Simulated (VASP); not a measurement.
# PtSe2 (P-3m1) in VASP: single point with PBE+D3(BJ)

Aim: the single point of PtSe2 with PBE+D3(BJ).

Program: VASP 6.6.1. These are calculated values, not measurements. Logs are shortened: lines on timing, memory, paths and dates and some standing lists are left out, and cuts for length are marked.

## (1) The cell of the first run

Symmetry: P-3m1, No. 164, trigonal system. Conventional cell: a = 3.676 Å, b = 3.676 Å, c = 5.076 Å, α = 90.00°, β = 90.00°, γ = 120.00°. Pt (site symmetry -3m) has 6 Se at 2.36 Å within 3.1 Å. Within 3.1 Å of Se (site symmetry 3m) lie 3 Pt at 2.36 Å and 3 Se at 2.96 Å.

## (2) Single point, PBE+D3(BJ)

Contents of INCAR:

```
PREC = Accurate ; ENCUT = 500
EDIFF = 1E-6 ; ISMEAR = 0
SIGMA = 0.15 ; LREAL = False
LASPH = True ; NELM = 120
ALGO = Normal ; ISIF = 2
LWAVE = False ; LCHARG = True
GGA = PE ; IVDW = 12
LELF = True ; LVHAR = True
NBANDS = 18 ; GGA_COMPAT = False
```

Contents of KPOINTS:

```
regular mesh
0
Gamma
  12 12 8
```

Contents of POSCAR:

```
PtSe2
1.0
    3.6759774598      0.0000000000      0.0000000000
   -1.8379887299      3.1834898639      0.0000000000
    0.0000000000      0.0000000000      5.0757896765
Pt Se
1 2
Direct
    0.0000000000      0.0000000000      0.0000000000
    0.3333333333      0.6666666667      0.2026831210
    0.6666666667      0.3333333333      0.7973168790
```

Potentials or basis: VASP PAW PBE potentials, release 64 (Pt, Se).

Started as:

```console
> cat potpaw_PBE.64/Pt/POTCAR potpaw_PBE.64/Se/POTCAR > POTCAR
> mpirun -np 1 vasp_std > vasp.out
```

OUTCAR:

```text
PREC = Accurate
   ENCUT = 500
   EDIFF = 1E-6
   ISMEAR = 0
   LREAL = False
   LASPH = True
   NELM = 120
   ISIF = 2
   GGA = PE
   IVDW = 12
 IVDW          = 12

 ion  position               nearest neighbor table
   1  0.000  0.000  0.000-   2 2.36   3 2.36   2 2.36   3 2.36   3 2.36   2 2.36
   2  0.333  0.667  0.203-   1 2.36   1 2.36   1 2.36
   3  0.667  0.333  0.797-   1 2.36   1 2.36   1 2.36

  LATTYP: Found a hexagonal cell.
 ALAT       =     3.6759774598
 C/A-ratio  =     1.3808000000

  Lattice vectors:

 A1 = (   3.6759774598,   0.0000000000,   0.0000000000)
 A2 = (  -1.8379887299,   3.1834898639,   0.0000000000)
 A3 = (   0.0000000000,   0.0000000000,   5.0757896765)

Analysis of symmetry for initial positions (statically):
=====================================================================
 Subroutine PRICEL returns:
 Original cell was already a primitive cell.

 Routine SETGRP: Setting up the symmetry group for a
 hexagonal supercell.

 Subroutine GETGRP returns: Found 12 space group operations
 (whereof 12 operations were pure point group operations)
 out of a pool of 24 trial point group operations.

The static configuration has the point symmetry D_3d.

Analysis of symmetry for dynamics (positions and initial velocities):
=====================================================================
 Subroutine PRICEL returns:
 Original cell was already a primitive cell.

 Routine SETGRP: Setting up the symmetry group for a
 hexagonal supercell.

 Subroutine GETGRP returns: Found 12 space group operations
 (whereof 12 operations were pure point group operations)
 out of a pool of 24 trial point group operations.

The dynamic configuration has the point symmetry D_3d.

 Subroutine INISYM returns: Found 12 space group operations
 (whereof 12 operations are pure point group operations),
 and found     1 'primitive' translations

----------------------------------------------------------------------------------------

                                     Primitive cell

  volume of cell :      59.3991

  direct lattice vectors                    reciprocal lattice vectors
     3.675977460  0.000000000  0.000000000     0.272036489  0.157060340  0.000000000
    -1.837988730  3.183489864  0.000000000     0.000000000  0.314120680  0.000000000
     0.000000000  0.000000000  5.075789677     0.000000000  0.000000000  0.197013679

  length of vectors
     3.675977460  3.675977460  5.075789677     0.314120680  0.314120680  0.197013679

  position of ions in fractional coordinates (direct lattice)
     0.000000000  0.000000000  0.000000000
     0.333333333  0.666666667  0.202683121
     0.666666667  0.333333333  0.797316879

  ion indices of the primitive-cell ions
   primitive index   ion index
                 1           1
                 2           2
                 3           3

----------------------------------------------------------------------------------------

 KPOINTS: regular mesh

Automatic generation of k-mesh.
 Grid dimensions read from file:
 generate k-points for:   12   12    8

 Generating k-lattice:

  Cartesian coordinates                     Fractional coordinates (reciprocal lattice)
     0.022669707  0.013088362  0.000000000     0.083333333 -0.000000000  0.000000000
     0.000000000  0.026176723  0.000000000     0.000000000  0.083333333  0.000000000
     0.000000000  0.000000000  0.024626710     0.000000000  0.000000000  0.125000000

  Length of vectors
     0.026176723  0.026176723  0.024626710

  Shift w.r.t. Gamma in fractional coordinates (k-lattice)
     0.000000000  0.000000000  0.000000000

 Subroutine IBZKPT returns following result:
 ===========================================

 Found    131 irreducible k-points:

 Following reciprocal coordinates:
            Coordinates               Weight
  0.000000  0.000000  0.000000      1.000000
  0.083333 -0.000000  0.000000      6.000000
  0.166667  0.000000  0.000000      6.000000
  0.250000  0.000000  0.000000      6.000000
  0.333333 -0.000000  0.000000      6.000000
  0.416667 -0.000000  0.000000      6.000000
[... 16 lines left out ...]
  0.166667  0.000000  0.125000      6.000000
  0.000000  0.166667  0.125000      6.000000
 [... further k-points ...]
   k-points           NKPTS =    131   k-points in BZ     NKDIM =    131   number of bands    NBANDS=     18
   number of dos      NEDOS =    301   number of ions     NIONS =      3
   total plane-waves  NPLWV =  31360
   dimension x,y,z NGX =    28 NGY =   28 NGZ =   40
   dimension x,y,z NGXF=    56 NGYF=   56 NGZF=   80
   ions per type =               1   2
   NGX,Y,Z   is equivalent  to a cutoff of  12.66, 12.66, 13.10 a.u.
   NGXF,Y,Z  is equivalent  to a cutoff of  25.33, 25.33, 26.20 a.u.
 SYSTEM =  unknown system
   PREC   = accura    normal or accurate (medium, high low for compatibility)
   ISTART =      0    job   : 0-new  1-cont  2-samecut
   ICHARG =      2    charge: 1-file 2-atom 10-const
   ISPIN  =      1    spin polarized calculation?
   LNONCOLLINEAR =      F non collinear calculations
   LSORBIT =      F    spin-orbit coupling
   LASPH  =      T    aspherical Exc in radial PAW
   ENCUT  =  500.0 eV  36.75 Ry    6.06 a.u.   6.70  6.70  9.25*2*pi/ulx,y,z
   NELM   =    120;   NELMIN=  2; NELMDL= -5     # of ELM steps
   EDIFF  = 0.1E-05   stopping-criterion for ELM
   LREAL  =      F    real-space projection
   EDIFFG = 0.1E-04   stopping-criterion for IOM
   NSW    =      0    number of steps for IOM
   IBRION =     -1    ionic relax: 0-MD 1-quasi-New 2-CG
   NFREE  =      0    steps in history (QN), initial steepest desc. (CG)
   ISIF   =      2    stress and relaxation
   ISYM   =      2    0-nonsym 1-usesym 2-fastsym
   POTIM  = 0.5000    time-step for ionic-motion
   TEBEG  =    0.0;   TEEND  =   0.0 temperature during run
   PSTRESS=    0.0 pullay stress
   NELECT =      22.0000    total number of electrons
   NUPDOWN=      -1.0000    fix difference up-down
   EMIN   =  10.00;   EMAX   =-10.00  energy-range for DOS
   EFERMI =   0.00;   METHOD = LEGACY
   ISMEAR =     0;   SIGMA  =   0.15  broadening in eV -4-tet -1-fermi 0-gaus
   EFERMI_NEDOS =   21; number of points for ismear=-14 and -15
   IALGO  =     38    algorithm
   IMIX   =      4    mixing-type and parameters
     AMIX     =   0.40;   BMIX     =  1.00
     AMIX_MAG =   1.60;   BMIX_MAG =  1.00
  volume/ion in A,a.u.               =      19.80       133.61
  Fermi-wavevector in a.u.,A,eV,Ry     =   1.175680  2.221713 18.806288  1.382223
  Thomas-Fermi vector in A             =   2.312056
   LORBIT       =      0    0 simple, 1 ext, 2 COOP (PROOUT), +10 PAW based schemes
   GGA     = PE    functional components
   LHFCALC =     F    Hartree Fock is set to
   AEXX    =    0.0000 exact exchange contribution
   IVDW    =    12    specifies the selected vdW correction
   LEPSILON=     F    determine dielectric tensor
   LRPA    =     F    only Hartree local field effects (RPA)
 non-spin polarized calculation
 Gauss-broadening in eV      SIGMA  =   0.15
  energy-cutoff  :      500.00
  volume of cell :       59.40
 maximum number of plane-waves:      1530
 NGX is ok and might be reduce to    28

 number of electron      22.0000002 magnetization

 Free energy of the ion-electron system (eV)
  ---------------------------------------------------
  ext. energy  EPLUGINS =         0.00000000
  ---------------------------------------------------
  free energy    TOTEN  =       -12.83005750 eV

  energy without entropy =      -12.82899820  energy(sigma->0) =      -12.82952785

 E-fermi :   7.1354     XC(G=0): -10.5101

 val. band max:        6.9805064211   @ k =   0.0000   0.2500   0.1250
 cond. band min:       7.2914443426   @ k =   0.0000   0.2500   0.1250
 fundamental gap:      0.3109379214
 Fermi energy:         7.1353802915

 k-point     1 :       0.0000    0.0000    0.0000
  band No.  band energies     occupation
      1     -10.0914      2.00000
      2      -6.0518      2.00000
      3      -1.2834      2.00000
      4      -1.2834      2.00000
      5      -0.4160      2.00000
      6       2.0932      2.00000
[... 10 lines left out ...]
     17      13.8444      0.00000
     18      17.2244      0.00000

 k-point     2 :       0.0833   -0.0000    0.0000
  band No.  band energies     occupation
      1      -9.9948      2.00000
      2      -6.1448      2.00000
      3      -1.2108      2.00000
      4      -1.1759      2.00000
      5      -0.3342      2.00000
      6       1.9815      2.00000
[... 10 lines left out ...]
     17      14.2167      0.00000
     18      17.4162      0.00000

 k-point     3 :       0.1667    0.0000    0.0000
  band No.  band energies     occupation
      1      -9.7135      2.00000
      2      -6.3849      2.00000
      3      -1.0019      2.00000
      4      -0.9073      2.00000
      5      -0.0984      2.00000
      6       1.6422      2.00000
[... 10 lines left out ...]
     17      15.1175      0.00000
     18      16.5441      0.00000

 k-point     4 :       0.2500    0.0000    0.0000
  band No.  band energies     occupation
      1      -9.2759      2.00000
      2      -6.6941      2.00000
      3      -0.6900      2.00000
      4      -0.6595      2.00000
      5       0.2544      2.00000
      6       1.1409      2.00000
[... 10 lines left out ...]
     17      15.4555      0.00000
     18      15.7509      0.00000

 k-point     5 :       0.3333   -0.0000    0.0000
  band No.  band energies     occupation
      1      -8.7368      2.00000
      2      -7.0133      2.00000
      3      -0.8463      2.00000
      4      -0.3494      2.00000
      5       0.6258      2.00000
      6       1.0325      2.00000
[... 10 lines left out ...]
     17      15.3341      0.00000
     18      15.8350      0.00000

 k-point     6 :       0.4167   -0.0000    0.0000
  band No.  band energies     occupation
      1      -8.1832      2.00000
      2      -7.3328      2.00000
      3      -1.3669      2.00000
      4      -0.0988      2.00000
      5       0.9446      2.00000
      6       1.4596      2.00000
[... 10 lines left out ...]
     17      14.9530      0.00000
     18      16.6976      0.00000

 k-point     7 :       0.5000    0.0000    0.0000
  band No.  band energies     occupation
      1      -7.7478      2.00000
      2      -7.6624      2.00000
      3      -1.6111      2.00000
      4      -0.0144      2.00000
      5       1.0867      2.00000
      6       1.8318      2.00000
[... 10 lines left out ...]
     17      14.9577      0.00000
     18      17.1323      0.00000

 k-point     8 :       0.0833    0.0833    0.0000
  band No.  band energies     occupation
      1      -9.8057      2.00000
      2      -6.3103      2.00000
      3      -1.0728      2.00000
      4      -0.9838      2.00000
      5      -0.1768      2.00000
      6       1.8269      2.00000
[... 10 lines left out ...]
     17      15.0746      0.00000
     18      16.7594      0.00000
[... 229 lines left out ...]
     17      15.5125      0.00000
     18      17.2840      0.00000

 k-point    20 :       0.0000    0.0000    0.1250
  band No.  band energies     occupation
      1     -10.0680      2.00000
      2      -6.1376      2.00000
      3      -1.2808      2.00000
      4      -1.2808      2.00000
      5      -0.2600      2.00000
      6       2.0899      2.00000
[... 10 lines left out ...]
     17      13.7883      0.00000
     18      16.9902      0.00000

 k-point    21 :       0.0833   -0.0000    0.1250
  band No.  band energies     occupation
      1      -9.9713      2.00000
      2      -6.2235      2.00000
      3      -1.2043      2.00000
      4      -1.1982      2.00000
      5      -0.1704      2.00000
      6       1.9823      2.00000
[... 10 lines left out ...]
     17      14.0149      0.00000
     18      16.7671      0.00000

 k-point    22 :       0.0000    0.0833    0.1250
  band No.  band energies     occupation
      1      -9.9715      2.00000
      2      -6.2217      2.00000
      3      -1.2122      2.00000
      4      -1.1987      2.00000
      5      -0.1660      2.00000
      6       1.9714      2.00000
[... 10 lines left out ...]
     17      14.3239      0.00000
     18      16.9026      0.00000

 k-point    23 :       0.1667    0.0000    0.1250
  band No.  band energies     occupation
      1      -9.6891      2.00000
      2      -6.4504      2.00000
      3      -0.9914      2.00000
      4      -0.9607      2.00000
      5       0.0578      2.00000
      6       1.6635      2.00000
[... 10 lines left out ...]
     17      14.8288      0.00000
     18      16.2601      0.00000

 k-point    24 :       0.0000    0.1667    0.1250
  band No.  band energies     occupation
      1      -9.6914      2.00000
      2      -6.4385      2.00000
      3      -1.0083      2.00000
      4      -1.0064      2.00000
      5       0.1023      2.00000
      6       1.6087      2.00000
[... 10 lines left out ...]
     17      15.3717      0.00000
     18      15.9546      0.00000

 [... further k-points ...]

------------------------ aborting loop because EDIFF is reached ----------------------------------------

 Edisp (eV)   -1.44785

 E8    (eV) :    -0.6183

  FORCE on cell =-STRESS in cart. coord.  units (eV):
  Direction    XX          YY          ZZ          XY          YZ          ZX
  --------------------------------------------------------------------------------------
  -------------------------------------------------------------------------------------
  Total      12.47202    12.47202     8.28734     0.00000     0.00000     0.00000
  in kB     336.40880   336.40880   223.53516     0.00000     0.00000     0.00000
  external pressure =      298.78 kB  Pullay stress =        0.00 kB

 VOLUME and BASIS-vectors are now :
 -----------------------------------------------------------------------------
  energy-cutoff  :      500.00
  volume of cell :       59.40
      direct lattice vectors                 reciprocal lattice vectors
     3.675977460  0.000000000  0.000000000     0.272036489  0.157060340  0.000000000
    -1.837988730  3.183489864  0.000000000     0.000000000  0.314120680  0.000000000
     0.000000000  0.000000000  5.075789677     0.000000000  0.000000000  0.197013679

 POSITION                                       TOTAL-FORCE (eV/Angst)
 -----------------------------------------------------------------------------------
      0.00000      0.00000      0.00000        -0.000000      0.000000      0.000000
     -0.00000      2.12233      1.02878         0.000000     -0.000000      4.587770
      1.83799      1.06116      4.04701        -0.000000      0.000000     -4.587770
 -----------------------------------------------------------------------------------
    total drift:                               -0.000000      0.000000     -0.000000

  FREE ENERGIE OF THE ION-ELECTRON SYSTEM (eV)
  ---------------------------------------------------
  free  energy   TOTEN  =       -14.2779078899 eV

  energy  without entropy=      -14.2768485959  energy(sigma->0) =      -14.27737824
```

It took 3.5 min on 1 thread of Intel Xeon 8481C, shared host; peak memory 0.29 GiB.

Results:

```yaml
Free_energy: -14.2779 eV
Pressure: 29.9 GPa
Largest_force: 4.588 eV/Å
Band_gap_on_the_k_mesh: 0.31 eV
Dispersion_energy_per_atom: -0.483 eV
```

Forces in eV/Å, atoms in the order of the input:
```
Pt   0.000  0.000  0.000
Se   0.000  0.000  4.588
Se   0.000  0.000 -4.588
```

Stress tensor (GPa, compression positive):
```
33.64  0.00  0.00
 0.00 33.64  0.00
 0.00  0.00 22.35
```

Caveat: the stress differs along the axes, from 22 to 34 GPa; spin-orbit coupling is left out, which moves the levels of the heavy elements; forces of over 1 eV/Å act on the atoms, so gaps and moduli don't describe the material at rest.
